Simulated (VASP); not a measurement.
# Mg4ZnSi3P8 (a cell with a defect) in VASP: further runs, part 2 of 2

VASP 6.6.1. The steps go on from the part before.

### 4 Single point, PBEsol

Input file INCAR:

```
SYSTEM = Mg4ZnSi3P8
PREC = Accurate
ENCUT = 520
EDIFF = 1E-6
ISMEAR = -1
SIGMA = 0.05
LREAL = .FALSE.
LASPH = .TRUE.
NELM = 120
ALGO = Normal
ISIF = 2
LWAVE = .FALSE.
LCHARG = .FALSE.
GGA = PS
NELECT = 74.0
NBANDS = 50
GGA_COMPAT = .FALSE.
```

Input file KPOINTS:

```
Automatic mesh
0
Gamma
  2 2 2
  0.5 0.5 0.5
```

Input file POSCAR:

```
Mg4ZnSi3P8
1.0
    5.7329520000     -0.0000350000     -0.0000070000
   -0.0000350000      5.7329520000     -0.0000070000
   -0.0000120000     -0.0000120000     10.0822180000
Mg Si Zn P
4 3 1 8
Direct
    0.0036610000      0.9951620000      0.9932050000
    0.0099710000      0.5040760000      0.2517130000
    0.5151480000      0.9955640000      0.7482990000
    0.5139890000      0.5039680000      0.5021450000
    0.0141290000      0.0233480000      0.5059430000
    0.5069800000      0.5060950000      0.0157500000
    0.0050840000      0.5018020000      0.7488530000
    0.4918940000      0.0182860000      0.2612050000
    0.2841150000      0.2561220000      0.1299560000
    0.1987800000      0.2668420000      0.6220900000
    0.7233100000      0.7632830000      0.1214620000
    0.7244480000      0.1882160000      0.3704600000
    0.2612970000      0.7795710000      0.3842910000
    0.2503780000      0.7287640000      0.8643570000
    0.8000730000      0.7257490000      0.6084720000
    0.7392840000      0.2752420000      0.8754110000
```

Potentials or basis: VASP PAW PBE potentials, release 64 (Mg, Si, Zn, P).

The run is started by

```
$ cat potpaw_PBE.64/Mg/POTCAR potpaw_PBE.64/Si/POTCAR potpaw_PBE.64/Zn/POTCAR potpaw_PBE.64/P/POTCAR > POTCAR
$ mpirun -np 1 vasp_std > vasp.out
```

OUTCAR:

```text
SYSTEM = Mg4ZnSi3P8
   PREC = Accurate
   ENCUT = 520
   EDIFF = 1E-6
   ISMEAR = -1
   LREAL = .FALSE.
   LASPH = .TRUE.
   NELM = 120
   ISIF = 2
   GGA = PS
   NELECT = 74.0

 ion  position               nearest neighbor table
   1  0.004  0.995  0.993-  14 2.45  11 2.45  16 2.51   9 2.59
   2  0.010  0.504  0.252-   9 2.45  13 2.52  11 2.58  12 2.72
   3  0.515  0.996  0.748-  16 2.42  14 2.45  15 2.65  10 2.71
   4  0.514  0.504  0.502-  15 2.34  13 2.45  12 2.55  10 2.56
   5  0.014  0.023  0.506-  10 2.11  13 2.34  15 2.34  12 2.35
   6  0.507  0.506  0.016-  11 2.20   9 2.24  16 2.35  14 2.47
[... 8 lines left out ...]
  15  0.800  0.726  0.608-   7 2.24   4 2.34   5 2.34   3 2.65
  16  0.739  0.275  0.875-   6 2.35   7 2.37   3 2.42   1 2.51

  LATTYP: Found a base centered orthorhombic cell.
 ALAT       =     8.1075689734
 B/A-ratio  =     1.0000122102
 C/A-ratio  =     1.2435562415

  Lattice vectors:

 A1 = (  -5.7329520000,   0.0000350000,   0.0000070000)
 A2 = (   0.0000350000,  -5.7329520000,   0.0000070000)
[... 187 lines left out ...]
 fundamental gap:      1.4038517817
 Fermi energy:         4.6505806847

 k-point     1 :       0.2500    0.2500    0.2500
  band No.  band energies     occupation
      1      -8.4396      2.00000
      2      -7.5927      2.00000
      3      -6.9837      2.00000
      4      -6.5178      2.00000
      5      -6.2329      2.00000
      6      -5.9639      2.00000
[... 197 lines left out ...]
     48       8.0483      0.00000
     49       8.2978      0.00000
 [bands above 49 left out]

------------------------ aborting loop because EDIFF is reached ----------------------------------------

  FORCE on cell =-STRESS in cart. coord.  units (eV):
  Direction    XX          YY          ZZ          XY          YZ          ZX
  --------------------------------------------------------------------------------------
  -------------------------------------------------------------------------------------
  Total       22.1282789     20.2513598     20.9487626      5.1193256      4.8211151      3.9361018
  in kB      106.9905756     97.9156424    101.2875960     24.7520198     23.3101672     19.0311141
  external PRESSURE =     102.0646047 kB  Pullay stress =       0.0000000 kB

 VOLUME and BASIS-vectors are now :
 -----------------------------------------------------------------------------
  energy-cutoff  :      520.00
  volume of cell :      331.37
      direct lattice vectors                 reciprocal lattice vectors
     5.732952000 -0.000035000 -0.000007000     0.174430206  0.000001065  0.000000208
    -0.000035000  5.732952000 -0.000007000     0.000001065  0.174430206  0.000000208
    -0.000012000 -0.000012000 10.082218000     0.000000121  0.000000121  0.099184525

 POSITION                                       TOTAL-FORCE (eV/Angst)
 -----------------------------------------------------------------------------------
      0.02094      5.70520     10.01370         0.116308      0.464836      0.353146
      0.05714      2.88984      2.53782        -0.782793     -0.001367      0.394973
      2.95327      5.70749      7.54450        -0.116480     -0.194222     -1.012103
      2.94665      2.88920      5.06273        -0.530229     -0.864141     -0.688585
      0.08099      0.13385      5.10103        -1.623930     -2.112377     -2.151169
      2.90647      2.90140      0.15879        -0.195890     -0.012607     -0.899882
[... 8 lines left out ...]
      4.58675      4.16065      6.13474         0.681279      1.682144      1.330966
      4.23826      1.57791      8.82608         0.537815      1.404315     -0.056376
 -----------------------------------------------------------------------------------
    total drift:                                0.000481     -0.000142      0.000564

  FREE ENERGIE OF THE ION-ELECTRON SYSTEM (eV)
  ---------------------------------------------------
  free  energy   TOTEN  =       -66.8571506959 eV

  energy  without entropy=      -66.8571497227  energy(sigma->0) =      -66.85715021
```

Run time: 1.8 min. Hardware: 1 thread of Intel Xeon (Emerald Rapids), shared host; peak memory 0.48 GiB.

What came out:

| Quantity | Value |
| --- | --- |
| Free energy | -66.8572 eV |
| Largest force | 6.432 eV/Å |

Forces in eV/Å, atoms in the order of the input:
```
Mg   0.116  0.465  0.353
Mg  -0.783 -0.001  0.395
Mg  -0.116 -0.194 -1.012
Mg  -0.530 -0.864 -0.689
Si  -1.624 -2.112 -2.151
Si  -0.196 -0.013 -0.900
Si  -1.228  0.255  0.676
Zn  -2.117 -2.721 -2.388
P   -0.200  0.504 -1.022
P    1.890 -0.144  0.858
P   -0.423 -0.604  0.128
P    4.622  2.938  3.371
P   -1.198  0.686  0.530
P    0.569 -1.282  0.575
P    0.681  1.682  1.331
P    0.538  1.404 -0.056
```

Levels at points of the mesh, in eV from the Fermi level:
```tsv
k point	band 33	band 34	band 35	band 36	band 37	band 38	band 39	band 40	band 41	band 42
(0.25, 0.25, 0.25)	-1.72	-1.47	-1.20	-0.98	-0.87	1.06	1.19	1.55	1.75	2.03
```

Caveat: the k points lie up to 0.55 Å⁻¹ apart; the cell carries a net charge on a neutralising background, which shifts energy and pressure; the cell is charged against a uniform background, so pressure and absolute levels hang on convention; the PAW data sets were made with another functional, which shifts forces and pressure a little.
